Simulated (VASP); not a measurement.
# Na2Pd2Se3 (P6/mmm) in VASP: a series of runs

Na2Pd2Se3 is run at these levels: PBE; tasks: relaxation of cell and atoms.

Everything below comes from runs of VASP 6.6.1. Logs are shortened: lines on timing, memory, paths and dates and some standing lists are left out, and cuts for length are marked.

**1. The cell of the first run**

It takes space group P6/mmm (No. 191, hexagonal). The conventional cell has a = 4.421 Å, b = 4.421 Å, c = 8.927 Å, α = 90.00°, β = 90.00°, γ = 120.00°. Na (site symmetry 6mm) has 1 Na at 2.14 Å and 6 Pd at 2.77 Å within 2.8 Å. Pd (site symmetry -6m2) has 3 Pd at 2.55 Å and 6 Na at 2.77 Å within 3.4 Å. Within 3.4 Å of Se (site symmetry -6m2) lie 6 Se at 2.55 Å. Se (site symmetry 6/mmm) has 6 Se at 2.55 Å and 2 Na at 3.39 Å within 3.4 Å.

The cell was generated, and may not be a known phase.

**2. Relaxation of cell and atoms, PBE**

File INCAR:

```
SYSTEM = Na2Pd2Se3
  PREC = Accurate
  ENCUT = 500
  EDIFF = 1E-7
  ISMEAR = 0
  SIGMA = 0.15
  LREAL = .False.
  LASPH = .True.
  NELM = 120
  ALGO = Normal
  ISIF = 3
  LWAVE = .False.
  LCHARG = .False.
  GGA = PE
  IBRION = 2
  NSW = 36
  EDIFFG = -0.08
  GGA_COMPAT = .False.
  NELMIN = 4
```

File KPOINTS:

```
regular mesh
0
Gamma
  3 3 2
  0 0 0
```

File POSCAR:

```
Na2Pd2Se3
1.0
    4.4213970100      0.0000000000      0.0000000000
   -2.2106985000      3.8290421300      0.0000000000
    0.0000000000      0.0000000000      8.9269586800
Na Pd Se
2 2 3
Direct
    0.0000000000      0.0000000000      0.3801974400
    0.0000000000      0.0000000000      0.6198025600
    0.3333333300      0.6666666700      0.5000000000
    0.6666666700      0.3333333300      0.5000000000
    0.3333333300      0.6666666700      0.0000000000
    0.6666666700      0.3333333300      0.0000000000
    0.0000000000      0.0000000000      0.0000000000
```

Potentials or basis: VASP PAW PBE potentials, release 64 (Na_pv, Pd, Se).

On the command line:

```bash
> cat potpaw_PBE.64/Na_pv/POTCAR potpaw_PBE.64/Pd/POTCAR potpaw_PBE.64/Se/POTCAR > POTCAR
> mpirun -np 1 vasp_std > vasp.out
```

OUTCAR:

```text
SYSTEM = Na2Pd2Se3
   PREC = Accurate
   ENCUT = 500
   EDIFF = 1E-7
   ISMEAR = 0
   LREAL = .False.
   LASPH = .True.
   NELM = 120
   ISIF = 3
   GGA = PE
   IBRION = 2
   NSW = 36
   EDIFFG = -0.08
   NELMIN = 4

 ion  position               nearest neighbor table
   1  0.000  0.000  0.380-   2 2.14   3 2.77   4 2.77   3 2.77   4 2.77   4 2.77   3 2.77
   2  0.000  0.000  0.620-   1 2.14   3 2.77   4 2.77   3 2.77   4 2.77   4 2.77   3 2.77
   3  0.333  0.667  0.500-   4 2.55   4 2.55   4 2.55   1 2.77   2 2.77   2 2.77   1 2.77   2 2.77
                             1 2.77
   4  0.667  0.333  0.500-   3 2.55   3 2.55   3 2.55   1 2.77   2 2.77   1 2.77   2 2.77   1 2.77
                             2 2.77
   5  0.333  0.667  0.000-   7 2.55   6 2.55   6 2.55   7 2.55   7 2.55   6 2.55
   6  0.667  0.333  0.000-   7 2.55   5 2.55   5 2.55   7 2.55   7 2.55   5 2.55
   7  0.000  0.000  0.000-   5 2.55   6 2.55   5 2.55   6 2.55   6 2.55   5 2.55

  LATTYP: Found a hexagonal cell.
 ALAT       =     4.4213970100
 C/A-ratio  =     2.0190357617

  Lattice vectors:

 A1 = (   4.4213970100,   0.0000000000,   0.0000000000)
 A2 = (  -2.2106985000,   3.8290421300,   0.0000000000)
 A3 = (   0.0000000000,   0.0000000000,   8.9269586800)

Analysis of symmetry for initial positions (statically):
=====================================================================
 Subroutine PRICEL returns:
 Original cell was already a primitive cell.

 Routine SETGRP: Setting up the symmetry group for a
 hexagonal supercell.

 Subroutine GETGRP returns: Found 24 space group operations
 (whereof 24 operations were pure point group operations)
 out of a pool of 24 trial point group operations.

The static configuration has the point symmetry D_6h.

Analysis of symmetry for dynamics (positions and initial velocities):
=====================================================================
 Subroutine PRICEL returns:
 Original cell was already a primitive cell.

 Routine SETGRP: Setting up the symmetry group for a
 hexagonal supercell.

 Subroutine GETGRP returns: Found 24 space group operations
 (whereof 24 operations were pure point group operations)
 out of a pool of 24 trial point group operations.

The dynamic configuration has the point symmetry D_6h.

 Subroutine INISYM returns: Found 24 space group operations
 (whereof 24 operations are pure point group operations),
 and found     1 'primitive' translations

----------------------------------------------------------------------------------------

                                     Primitive cell

  volume of cell :     151.1309

  direct lattice vectors                    reciprocal lattice vectors
     4.421397010  0.000000000  0.000000000     0.226172858  0.130580960  0.000000000
    -2.210698500  3.829042130  0.000000000     0.000000000  0.261161921  0.000000000
     0.000000000  0.000000000  8.926958680     0.000000000  0.000000000  0.112020234

  length of vectors
     4.421397010  4.421397007  8.926958680     0.261161921  0.261161921  0.112020234

  position of ions in fractional coordinates (direct lattice)
     0.000000000  0.000000000  0.380197440
     0.000000000  0.000000000  0.619802560
     0.333333330  0.666666670  0.500000000
     0.666666670  0.333333330  0.500000000
     0.333333330  0.666666670  0.000000000
     0.666666670  0.333333330  0.000000000
     0.000000000  0.000000000  0.000000000

  ion indices of the primitive-cell ions
   primitive index   ion index
                 1           1
                 2           2
                 3           3
                 4           4
                 5           5
                 6           6
                 7           7

----------------------------------------------------------------------------------------

 KPOINTS: regular mesh

Automatic generation of k-mesh.
 Grid dimensions read from file:
 generate k-points for:    3    3    2

 Generating k-lattice:

  Cartesian coordinates                     Fractional coordinates (reciprocal lattice)
     0.075390953  0.043526987  0.000000000     0.333333333  0.000000000  0.000000000
     0.000000000  0.087053974  0.000000000     0.000000000  0.333333333  0.000000000
     0.000000000  0.000000000  0.056010117     0.000000000  0.000000000  0.500000000

  Length of vectors
     0.087053974  0.087053974  0.056010117

  Shift w.r.t. Gamma in fractional coordinates (k-lattice)
     0.000000000  0.000000000  0.000000000

 Subroutine IBZKPT returns following result:
 ===========================================

 Found      6 irreducible k-points:

 Following reciprocal coordinates:
            Coordinates               Weight
  0.000000  0.000000  0.000000      1.000000
  0.333333  0.000000  0.000000      6.000000
  0.333333  0.333333  0.000000      2.000000
  0.000000  0.000000  0.500000      1.000000
  0.333333  0.000000  0.500000      6.000000
  0.333333  0.333333  0.500000      2.000000
   k-points           NKPTS =      6   k-points in BZ     NKDIM =      6   number of bands    NBANDS=     31
   number of dos      NEDOS =    301   number of ions     NIONS =      7
   total plane-waves  NPLWV =  71680
   dimension x,y,z NGX =    32 NGY =   32 NGZ =   70
   dimension x,y,z NGXF=    64 NGYF=   64 NGZF=  140
   ions per type =               2   2   3
   NGX,Y,Z   is equivalent  to a cutoff of  12.03, 12.03, 13.04 a.u.
   NGXF,Y,Z  is equivalent  to a cutoff of  24.06, 24.06, 26.07 a.u.
 SYSTEM =  Na2Pd2Se3
   PREC   = accura    normal or accurate (medium, high low for compatibility)
   ISTART =      0    job   : 0-new  1-cont  2-samecut
   ICHARG =      2    charge: 1-file 2-atom 10-const
   ISPIN  =      1    spin polarized calculation?
   LNONCOLLINEAR =      F non collinear calculations
   LSORBIT =      F    spin-orbit coupling
   LASPH  =      T    aspherical Exc in radial PAW
   ENCUT  =  500.0 eV  36.75 Ry    6.06 a.u.   8.06  8.06 16.28*2*pi/ulx,y,z
   NELM   =    120;   NELMIN=  4; NELMDL= -5     # of ELM steps
   EDIFF  = 0.1E-06   stopping-criterion for ELM
   LREAL  =      F    real-space projection
   EDIFFG = -.8E-01   stopping-criterion for IOM
   NSW    =     36    number of steps for IOM
   IBRION =      2    ionic relax: 0-MD 1-quasi-New 2-CG
   NFREE  =      1    steps in history (QN), initial steepest desc. (CG)
   ISIF   =      3    stress and relaxation
   ISYM   =      2    0-nonsym 1-usesym 2-fastsym
   POTIM  = 0.5000    time-step for ionic-motion
   TEBEG  =    0.0;   TEEND  =   0.0 temperature during run
   PSTRESS=    0.0 pullay stress
   NELECT =      52.0000    total number of electrons
   NUPDOWN=      -1.0000    fix difference up-down
   EMIN   =  10.00;   EMAX   =-10.00  energy-range for DOS
   EFERMI =   0.00;   METHOD = LEGACY
   ISMEAR =     0;   SIGMA  =   0.15  broadening in eV -4-tet -1-fermi 0-gaus
   EFERMI_NEDOS =   21; number of points for ismear=-14 and -15
   IALGO  =     38    algorithm
   IMIX   =      4    mixing-type and parameters
     AMIX     =   0.40;   BMIX     =  1.00
     AMIX_MAG =   1.60;   BMIX_MAG =  1.00
  volume/ion in A,a.u.               =      21.59       145.70
  Fermi-wavevector in a.u.,A,eV,Ry     =   1.147162  2.167823 17.905015  1.315981
  Thomas-Fermi vector in A             =   2.283843
   LORBIT       =      0    0 simple, 1 ext, 2 COOP (PROOUT), +10 PAW based schemes
   GGA     = PE    functional components
   LHFCALC =     F    Hartree Fock is set to
   AEXX    =    0.0000 exact exchange contribution
   IVDW    =     0    specifies the selected vdW correction
   LEPSILON=     F    determine dielectric tensor
   LRPA    =     F    only Hartree local field effects (RPA)
 conjugate gradient relaxation of ions
 non-spin polarized calculation
 Gauss-broadening in eV      SIGMA  =   0.15
  energy-cutoff  :      500.00
  volume of cell :      151.13
 maximum number of plane-waves:      3852
   NGX = 17   NGY = 17   NGZ = 33

--------------------------------------- Ionic step        1  -------------------------------------------

 number of electron      52.0000010 magnetization

 Free energy of the ion-electron system (eV)
  ---------------------------------------------------
  ext. energy  EPLUGINS =         0.00000000
  ---------------------------------------------------
  free energy    TOTEN  =       -19.51368206 eV

  energy without entropy =      -19.41114877  energy(sigma->0) =      -19.46241542

------------------------ aborting loop because EDIFF is reached ----------------------------------------

  FORCE on cell =-STRESS in cart. coord.  units (eV):
  Direction    XX          YY          ZZ          XY          YZ          ZX
  --------------------------------------------------------------------------------------
  -------------------------------------------------------------------------------------
  Total       19.5692351     19.5692351      6.0266387      0.0000000      0.0000000      0.0000000
  in kB      207.4585086    207.4585085     63.8899507      0.0000003      0.0000000      0.0000000
  external PRESSURE =     159.6023226 kB  Pullay stress =       0.0000000 kB
[... 104 lines left out ...]
  FREE ENERGIE OF THE ION-ELECTRON SYSTEM (eV)
  ---------------------------------------------------
  free  energy   TOTEN  =       -21.4075355537 eV

  energy  without entropy=      -21.2965544623  energy(sigma->0) =      -21.35204501

[... ionic steps 4 to 9 ...]

--------------------------------------- Ionic step       10  -------------------------------------------

 number of electron      51.9999997 magnetization

------------------------ aborting loop because EDIFF is reached ----------------------------------------

  FORCE on cell =-STRESS in cart. coord.  units (eV):
  Direction    XX          YY          ZZ          XY          YZ          ZX
  --------------------------------------------------------------------------------------
  -------------------------------------------------------------------------------------
  Total       -0.7242795     -0.7242795      0.0383238     -0.0000000      0.0000000     -0.0000000
  in kB       -6.3831716     -6.3831716      0.3377525     -0.0000000      0.0000000     -0.0000000
  external PRESSURE =      -4.1428636 kB  Pullay stress =       0.0000000 kB
[... 67 lines left out ...]
  energy  without entropy=      -22.1956019547  energy(sigma->0) =      -22.24137187

--------------------------------------- Ionic step       12  -------------------------------------------

 number of electron      51.9999991 magnetization

 Free energy of the ion-electron system (eV)
  ---------------------------------------------------
  ext. energy  EPLUGINS =         0.00000000
  ---------------------------------------------------
  free energy    TOTEN  =       -22.29284026 eV

  energy without entropy =      -22.20322578  energy(sigma->0) =      -22.24803302

 E-fermi :   2.6497     XC(G=0):  -8.6200

 val. band max:        2.3453053425   @ k =   0.0000   0.0000   0.5000
 cond. band min:       2.6557699420   @ k =   0.3333   0.0000   0.5000
 fundamental gap:      0.3104645995
 Fermi energy:         2.6497401523

 k-point     1 :       0.0000    0.0000    0.0000
  band No.  band energies     occupation
      1     -21.2638      2.00000
      2     -21.2637      2.00000
      3     -21.2622      2.00000
      4     -21.2622      2.00000
      5     -21.2585      2.00000
      6     -21.2425      2.00000
[... 227 lines left out ...]
  FREE ENERGIE OF THE ION-ELECTRON SYSTEM (eV)
  ---------------------------------------------------
  free  energy   TOTEN  =       -22.2928402556 eV

  energy  without entropy=      -22.2032257792  energy(sigma->0) =      -22.24803302

 reached required accuracy - stopping structural energy minimisation
```

Run time: 7.9 min. Hardware: 1 thread of Intel Xeon 8481C, shared host; peak memory 0.27 GiB.

What came out:

```
Free energy                           : -22.2928 eV
Relaxed volume                        : 25.78 Å³/atom
Relaxed cell                          : a = 4.724 Å, b = 4.724 Å, c = 9.338 Å, α = 90.00°, β = 90.00°, γ = 120.00°
Space group after relaxing (to 0.1 Å) : P6/mmm (No. 191)
Energy gained by relaxing             : 397.0 meV/atom
Ionic steps                           : 12
Pressure after relaxing               : 0.0 GPa
Largest force after relaxing          : 0.006 eV/Å
Band gap on the k mesh                : zero (bands 26 and 27 overlap by 0.24 eV)
```

Forces in eV/Å, atoms in the order of the input:
```
Na   0.000  0.000  0.006
Na   0.000  0.000 -0.006
Pd   0.000  0.000  0.000
Pd   0.000  0.000  0.000
Se   0.000  0.000  0.000
Se   0.000  0.000  0.000
Se   0.000  0.000  0.000
```

The path:
| step | energy change (eV) | largest force (eV/Å) | pressure (GPa) | volume (Å³) |
| --- | --- | --- | --- | --- |
| 1 | 0.0000 | 3.2517 | 15.96 | 151.13 |
| 2 | -1.6336 | 1.3219 | -4.11 | 202.73 |
| 3 | -1.8939 | 1.7275 | -0.73 | 184.46 |
| 4 | -2.2040 | 1.2702 | -0.47 | 184.51 |
| 5 | -2.5989 | 0.5404 | 0.53 | 184.35 |
| 6 | -2.6329 | 0.3745 | 1.00 | 184.21 |
| 7 | -2.6970 | 0.2458 | -1.26 | 191.12 |
| 8 | -2.6981 | 0.2619 | -1.01 | 190.25 |
| 9 | -2.7468 | 0.1791 | -0.82 | 186.74 |
| 10 | -2.7760 | 0.0176 | -0.41 | 181.79 |
| 11 | -2.7735 | 0.0098 | 0.63 | 178.65 |
| 12 | -2.7792 | 0.0058 | 0.02 | 180.45 |

Final structure:
```
CELL_PARAMETERS angstrom
4.72372 0.00000 0.00000
-2.36186 4.09086 0.00000
0.00000 0.00000 9.33794
ATOMIC_POSITIONS crystal
Na 0.00000 0.00000 0.30812
Na 0.00000 0.00000 0.69188
Pd 0.33333 0.66667 0.50000
Pd 0.66667 0.33333 0.50000
Se 0.33333 0.66667 0.00000
Se 0.66667 0.33333 0.00000
Se 0.00000 0.00000 0.00000
```

Caveat: the k points lie up to 0.51 Å⁻¹ apart in the final cell; the volume moved by over 15 % at a fixed basis, so the end points are rough.

**3. Relaxation of cell and atoms, PBE**

This run uses another cell than the first one, of 26.74 Å³/atom.

File INCAR:

```
SYSTEM = Na2Pd2Se3
ALGO = Normal
EDIFF = 1E-7
EDIFFG = -0.08
ENCUT = 500
GGA = PE
GGA_COMPAT = .FALSE.
IBRION = 2
ISIF = 3
ISMEAR = 0
LASPH = .TRUE.
LCHARG = .FALSE.
LREAL = .FALSE.
LWAVE = .FALSE.
NELM = 120
NELMIN = 4
NSW = 36
PREC = Accurate
SIGMA = 0.15
```

File KPOINTS:

```
k-points
0
G
  2 2 3
  0 0 0
```

File POSCAR:

```
Na2Pd2Se3
1.0
    6.5372738900      0.0000000000      0.0000000000
   -3.2686369400      5.6614452600      0.0000000000
    0.0000000000      0.0000000000      5.0583235600
Na Pd Se
2 2 3
Direct
    0.3333333300      0.6666666700      0.5000000000
    0.6666666700      0.3333333300      0.5000000000
    0.3333333300      0.6666666700      0.0000000000
    0.6666666700      0.3333333300      0.0000000000
    0.5000000000      0.0000000000      0.0000000000
    0.0000000000      0.5000000000      0.0000000000
    0.5000000000      0.5000000000      0.0000000000
```

Potentials or basis: VASP PAW PBE potentials, release 64 (Na_pv, Pd, Se).

On the command line:

```bash
> cat potpaw_PBE.64/Na_pv/POTCAR potpaw_PBE.64/Pd/POTCAR potpaw_PBE.64/Se/POTCAR > POTCAR
> mpirun -np 1 vasp_std > vasp.out
```

It took 5.1 min on 1 thread of Intel Xeon 8481C, shared host; peak memory 0.31 GiB.

Results (log left out):

```
Free energy                           : -24.7977 eV
Relaxed volume                        : 45.94 Å³/atom
Relaxed cell                          : a = 8.186 Å, b = 8.186 Å, c = 5.542 Å, α = 90.00°, β = 90.00°, γ = 120.00°
Space group after relaxing (to 0.1 Å) : P6/mmm (No. 191)
Energy gained by relaxing             : 2740.8 meV/atom
Ionic steps                           : 9
Pressure after relaxing               : 0.1 GPa
Band gap on the k mesh                : zero (bands 26 and 27 overlap by 0.02 eV)
```

Stress tensor (GPa, compression positive):
```
0.11 0.00 0.00
0.00 0.11 0.00
0.00 0.00 0.22
```

Step by step:
| step | energy change (eV) | largest force (eV/Å) | pressure (GPa) | volume (Å³) |
| --- | --- | --- | --- | --- |
| 1 | 0.0000 | 0.0000 | 65.19 | 187.21 |
| 2 | -4.9919 | 0.0000 | -10.01 | 617.81 |
| 3 | -18.3606 | 0.0000 | -2.18 | 347.68 |
| 4 | -18.6816 | 0.0000 | -1.48 | 333.12 |
| 5 | -18.9575 | 0.0000 | 1.94 | 295.17 |
| 6 | -18.9925 | 0.0000 | 0.70 | 305.52 |
| 7 | -18.9933 | 0.0000 | 1.00 | 302.84 |
| 8 | -19.1395 | 0.0000 | 0.49 | 312.80 |
| 9 | -19.1857 | 0.0000 | 0.15 | 321.61 |

Final structure:
```yaml
crystal:
  lattice:
    - [8.18559, 0.00000, 0.00000]
    - [-4.09280, 7.08893, 0.00000]
    - [0.00000, 0.00000, 5.54242]
  atoms:
    - { symbol: Na, position: [0.33333, 0.66667, 0.50000] }
    - { symbol: Na, position: [0.66667, 0.33333, 0.50000] }
    - { symbol: Pd, position: [0.33333, 0.66667, 0.00000] }
    - { symbol: Pd, position: [0.66667, 0.33333, 0.00000] }
    - { symbol: Se, position: [0.50000, 0.00000, 0.00000] }
    - { symbol: Se, position: [0.00000, 0.50000, 0.00000] }
    - { symbol: Se, position: [0.50000, 0.50000, 0.00000] }
```

Levels at points of the mesh, in eV from the Fermi level:
```
           k point  band 23  band 24  band 25  band 26  band 27  band 28  band 29  band 30
(0.00, 0.00, 0.00)    -1.97    -0.64     0.04     0.04     1.55     1.55     1.62     3.67
(0.50, 0.00, 0.00)    -1.23    -0.64    -0.31    -0.04     0.04     0.74     2.64     3.33
```

Caveat: the k points lie up to 0.44 Å⁻¹ apart in the final cell; the volume moved by over 15 % at a fixed basis, so the end points are rough.

The gap in the log of VASP goes by the Fermi energy; the results here count the filled bands.